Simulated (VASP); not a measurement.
# Si16O (a cell with a defect) in VASP: molecular dynamics with PBE+D3(BJ)

Aim: the molecular dynamics of Si16O (a cell with a defect) with PBE+D3(BJ).

All numbers are computed with VASP 6.6.1; they aren't measurements. Logs are shortened: lines on timing, memory, paths and dates and some standing lists are left out, and cuts for length are marked.

## Step 1: The cell of the first run

The cell holds a defect, 17 atoms: a = 7.679 Å, b = 7.679 Å, c = 7.679 Å, α = 60.00°, β = 60.00°, γ = 60.00°.

## Step 2: Molecular dynamics, PBE+D3(BJ), collinear spin, ferromagnetic start

The input, INCAR:

```
SYSTEM = Si16O
PREC     = Normal         ! precision mode
ENCUT    = 440            ! plane-wave cutoff, eV
EDIFF    = 1E-5           ! SCF threshold, eV
ISMEAR   = -1             ! smearing method
SIGMA    = 0.02           ! smearing width, eV
LREAL    = .FALSE.        ! projectors in reciprocal space
LASPH    = .TRUE.         ! aspherical terms in the spheres
NELM     = 200            ! most SCF steps
ALGO     = Normal         ! electronic algorithm
ISIF     = 2              ! what is computed and relaxed
LWAVE    = .FALSE.        ! write WAVECAR
LCHARG   = .TRUE.         ! write CHGCAR
ISPIN    = 2              ! spin polarisation
MAGMOM   = 0 0 0 0 0 0 0 0 0 0 0 0 0 0 0 0 1 ! initial moments
LORBIT   = 11             ! projections on sites
GGA      = PE             ! functional
IVDW     = 12             ! dispersion correction
NBANDS   = 53             ! bands
IBRION   = 0              ! ionic algorithm
NSW      = 40             ! ionic steps
POTIM    = 1.0            ! step
TEBEG    = 1260.0       
TEEND    = 1260.0       
ISYM     = 0            
NELMIN   = 4            
RANDOM_SEED= 188308 0 0   
MDALGO   = 3            
LANGEVIN_GAMMA= 5 5          
GGA_COMPAT= .FALSE.      
MAXMIX   = 40           
KPAR     = 2            
NCORE    = 2
```

The input, KPOINTS:

```
regular mesh
0
G
  2 2 2
  0 0 0
```

The input, POSCAR:

```
Si16O
1.0
    0.0000000000      5.4300000000      5.4300000000
    5.4300000000      0.0000000000      5.4300000000
    5.4300000000      5.4300000000      0.0000000000
Si O
16 1
Direct
    0.0275360300     -0.0443924300     -0.0014464600
    0.1452261300      0.0171903000      0.1910503700
   -0.0699672600     -0.0024505100      0.5469063900
    0.1355578700      0.0714357500      0.6369406400
   -0.0561655200      0.4780554800      0.0390328500
    0.1033755400      0.5665436300      0.1718945400
    0.0009806500      0.4490868600      0.5509850700
    0.0813473000      0.6072303900      0.6790097200
    0.5087391600     -0.0314377500     -0.0120236900
    0.6659879000      0.0734958800      0.1068744400
    0.5180528800     -0.0144427900      0.4525786700
    0.5716278700      0.1011419900      0.6276308400
    0.5118169700      0.4447922500      0.0479067100
    0.5329841600      0.6170325800      0.2046627100
    0.4714551800      0.4648798900      0.5994997200
    0.6267053600      0.6162091000      0.6556131000
    0.2519499800      0.7505046400      0.3225329600
```

Potentials or basis: VASP PAW PBE potentials, release 64 (Si, O).

Run with:

```bash
> cat potpaw_PBE.64/Si/POTCAR potpaw_PBE.64/O/POTCAR > POTCAR
> mpirun -np 4 vasp_std > vasp.out
```

OUTCAR:

```text
SYSTEM = Si16O
   PREC = Normal
   ENCUT = 440
   EDIFF = 1E-5
   ISMEAR = -1
   LREAL = .FALSE.
   LASPH = .TRUE.
   NELM = 200
   ISIF = 2
   ISPIN = 2
   LORBIT = 11
   GGA = PE
   IVDW = 12
   IBRION = 0
   NSW = 40
   POTIM = 1.0
   TEBEG = 1260.0
   ISYM = 0
   NELMIN = 4
 IVDW          = 12

 ion  position               nearest neighbor table
   1  0.028  0.956  0.999-  10 2.27   4 2.27   2 2.38   6 2.47
   2  0.145  0.017  0.191-  17 1.72   3 2.35   9 2.36   1 2.38   5 2.91  14 3.03
   3  0.930  0.998  0.547-  12 2.28   2 2.35   4 2.38   8 2.45
   4  0.136  0.071  0.637-   1 2.27   3 2.38   7 2.38  11 2.43
   5  0.944  0.478  0.039-   8 2.26   6 2.40  14 2.59   2 2.91
   6  0.103  0.567  0.172-   7 2.39   5 2.40   1 2.47  13 2.57
   7  0.001  0.449  0.551-   8 2.32  16 2.36   4 2.38   6 2.39
   8  0.081  0.607  0.679-   5 2.26  17 2.29   7 2.32   3 2.45  15 2.47
   9  0.509  0.969  0.988-  12 2.29  14 2.33   2 2.36  10 2.40
  10  0.666  0.073  0.107-  11 2.18   1 2.27  13 2.37   9 2.40
  11  0.518  0.986  0.453-  10 2.18  12 2.21  16 2.38   4 2.43
  12  0.572  0.101  0.628-  11 2.21   3 2.28   9 2.29  15 2.42
  13  0.512  0.445  0.048-  14 2.29  10 2.37  16 2.47   6 2.57
  14  0.533  0.617  0.205-  17 1.81  13 2.29   9 2.33  15 2.52   5 2.59   2 3.03
  15  0.471  0.465  0.599-  16 2.31  12 2.42   8 2.47  14 2.52
  16  0.627  0.616  0.656-  15 2.31   7 2.36  11 2.38  13 2.47
  17  0.252  0.751  0.323-   2 1.72  14 1.81   8 2.29

IMPORTANT INFORMATION: All symmetrisations will be switched off!
NOSYMM: (Re-)initialisation of all symmetry stuff for point group C_1.

----------------------------------------------------------------------------------------

                                     Primitive cell

  volume of cell :     320.2060

  direct lattice vectors                    reciprocal lattice vectors
     0.000000000  5.430000000  5.430000000    -0.092081031  0.092081031  0.092081031
     5.430000000  0.000000000  5.430000000     0.092081031 -0.092081031  0.092081031
     5.430000000  5.430000000  0.000000000     0.092081031  0.092081031 -0.092081031

  length of vectors
     7.679179644  7.679179644  7.679179644     0.159489025  0.159489025  0.159489025

  position of ions in fractional coordinates (direct lattice)
     0.027536030  0.955607570  0.998553540
     0.145226130  0.017190300  0.191050370
     0.930032740  0.997549490  0.546906390
     0.135557870  0.071435750  0.636940640
     0.943834480  0.478055480  0.039032850
     0.103375540  0.566543630  0.171894540
[... 9 lines left out ...]
     0.626705360  0.616209100  0.655613100
     0.251949980  0.750504640  0.322532960

  ion indices of the primitive-cell ions
   primitive index   ion index
                 1           1
                 2           2
                 3           3
                 4           4
                 5           5
                 6           6
[... 9 lines left out ...]
                16          16
                17          17

----------------------------------------------------------------------------------------

 KPOINTS: regular mesh

Automatic generation of k-mesh.
 Grid dimensions read from file:
[... 96 lines left out ...]
  free energy    TOTEN  =       -88.62333459 eV

  energy without entropy =      -88.61687685  energy(sigma->0) =      -88.62010572

------------------------ aborting loop because EDIFF is reached ----------------------------------------

 Edisp (eV)   -5.33071

 E8    (eV) :    -2.1890
[... 180 lines left out ...]
  ENERGY OF THE ELECTRON-ION-THERMOSTAT SYSTEM (eV)
  ---------------------------------------------------
% ion-electron   TOTEN  =       -93.868465  see above
  kinetic energy EKIN   =         2.653831
  kin. lattice  EKIN_LAT=         0.000000  (temperature 1207.70 K)
  nose potential ES     =         0.000000
  nose kinetic   EPS    =         0.000000
  ---------------------------------------------------
  total energy   ETOTAL =       -91.214634 eV

[... ionic steps 4 to 37 ...]

--------------------------------------- Ionic step       38  -------------------------------------------

 number of electron      70.0000011 magnetization       0.0000107

 number of electron      70.0000011 magnetization      -0.0000121
[... 129 lines left out ...]
--------------------------------------- Ionic step       40  -------------------------------------------

 number of electron      70.0000008 magnetization      -0.0000014

 Free energy of the ion-electron system (eV)
  ---------------------------------------------------
  ext. energy  EPLUGINS =         0.00000000
  ---------------------------------------------------
  free energy    TOTEN  =       -87.83380157 eV

  energy without entropy =      -87.83175494  energy(sigma->0) =      -87.83277825

 E-fermi :   6.1634     XC(G=0):  -9.5953

 val. band max:        6.0973032805   @ k =   0.5000   0.0000   0.5000
 cond. band min:       6.2233841231   @ k =   0.0000   0.0000   0.0000
 fundamental gap:      0.1260808426
 Fermi energy:         6.1633537000

 spin component 1

 k-point     1 :       0.0000    0.0000    0.0000
  band No.  band energies     occupation
      1     -14.5468      1.00000
      2      -5.8143      1.00000
      3      -4.3026      1.00000
      4      -4.0653      1.00000
      5      -3.8077      1.00000
      6      -3.2273      1.00000
[... 389 lines left out ...]
     46       9.9286      0.00000
     47      10.1667      0.00000
 Fermi energy:         6.1633537000

 spin component 2

 k-point     1 :       0.0000    0.0000    0.0000
  band No.  band energies     occupation
      1     -14.5467      1.00000
      2      -5.8143      1.00000
      3      -4.3027      1.00000
      4      -4.0653      1.00000
      5      -3.8077      1.00000
      6      -3.2273      1.00000
[... 389 lines left out ...]
     46       9.9286      0.00000
     47      10.1667      0.00000
 [bands above 47 left out]

------------------------ aborting loop because EDIFF is reached ----------------------------------------

 Edisp (eV)   -5.38334

 E8    (eV) :    -2.2101
[... 46 lines left out ...]
  ENERGY OF THE ELECTRON-ION-THERMOSTAT SYSTEM (eV)
  ---------------------------------------------------
% ion-electron   TOTEN  =       -93.217142  see above
  kinetic energy EKIN   =         2.221262
  kin. lattice  EKIN_LAT=         0.000000  (temperature 1010.84 K)
  nose potential ES     =         0.000000
  nose kinetic   EPS    =         0.000000
  ---------------------------------------------------
  total energy   ETOTAL =       -90.995880 eV

 total charge

# of ion       s       p       d       tot
------------------------------------------
    1        0.767   0.908   0.000   1.674
    2        0.743   0.901   0.000   1.644
    3        0.771   0.927   0.000   1.698
    4        0.762   0.935   0.000   1.697
    5        0.817   0.809   0.000   1.625
    6        0.755   0.973   0.000   1.728
[... 9 lines left out ...]
   16        0.751   0.960   0.000   1.710
   17        1.607   3.549   0.000   5.155
--------------------------------------------------
tot         13.794  18.156   0.000  31.950

 magnetization (x)

# of ion       s       p       d       tot
------------------------------------------
    1       -0.000  -0.000   0.000  -0.000
    2        0.000   0.000   0.000   0.000
    3       -0.000   0.000   0.000   0.000
    4       -0.000  -0.000   0.000  -0.000
    5       -0.000  -0.000   0.000  -0.000
    6       -0.000  -0.000   0.000  -0.000
[... 9 lines left out ...]
   16       -0.000  -0.000   0.000  -0.000
   17        0.000   0.000   0.000   0.000
--------------------------------------------------
tot          0.000   0.000   0.000   0.000
```

CONTCAR:

```text
Si16O
   1.00000000000000
     0.0000000000000000    5.4299999999999997    5.4299999999999997
     5.4299999999999997    0.0000000000000000    5.4299999999999997
     5.4299999999999997    5.4299999999999997    0.0000000000000000
  Si              O
    16     1
Direct
     0.0566594891195858    0.9225166958476693    1.0152634405734373
     0.1744728722208009   -0.0080568748075155    0.1866628518317674
     0.9535257017247921    0.9763113340556663    0.5478057653858668
     0.1092271533680883    0.1256980686552006    0.5978061943040065
     0.9341769159947871    0.4640079075592506    0.1026639069237979
     0.1414753495734699    0.5546791972974675    0.1569536647431563
[... 9 lines left out ...]
     0.6205458926616516    0.6027926798642965    0.6769119234643433
     0.2776321756835464    0.7273544853152679    0.3260696521355554

 -0.10733573E-01 -0.10766659E-02 -0.20337521E-02
  0.13141650E-02  0.70097574E-02  0.66169472E-02
 -0.69100076E-02  0.44348455E-02  0.56736765E-03
  0.64801223E-02  0.21383289E-02 -0.45920215E-02
  0.53095639E-02  0.73117735E-02 -0.52736643E-03
  0.93460237E-03 -0.22586912E-02 -0.11376064E-02
[... 9 lines left out ...]
 -0.67291927E-02  0.25283237E-02 -0.21565744E-02
  0.89918351E-02 -0.66816548E-03  0.53847198E-02

           1
   1.00000000000000
  0.10000000E+01  0.00000000E+00  0.00000000E+00  0.00000000E+00
  0.57361437E-01  0.92144021E+00  0.14363212E-01
  0.17560662E+00  0.99202796E+00  0.18682003E+00
  0.95462259E+00  0.97531893E+00  0.54752561E+00
  0.10840452E+00  0.12567503E+00  0.59902263E+00
  0.93431272E+00  0.46377498E+00  0.10387465E+00
  0.14107656E+00  0.55486849E+00  0.15693649E+00
[... 43 lines left out ...]
  0.00000000E+00  0.00000000E+00  0.00000000E+00
  0.00000000E+00  0.00000000E+00  0.00000000E+00
```

Run time: 13 min. Hardware: 4 MPI ranks of Oxide Virtual Turin-like, shared host; peak memory 0.35 GiB.

What came out:

| Item | Value |
| --- | --- |
| Valence electrons inside the program's atomic spheres | Si 1.67, 1.64, 1.70, 1.62, 1.73, 1.60, 1.66, 1.65, 1.72, 1.71 (each value once); O 5.16 |
| Dispersion energy per atom | -0.317 eV |

Caveat: the k points lie up to 0.50 Å⁻¹ apart.
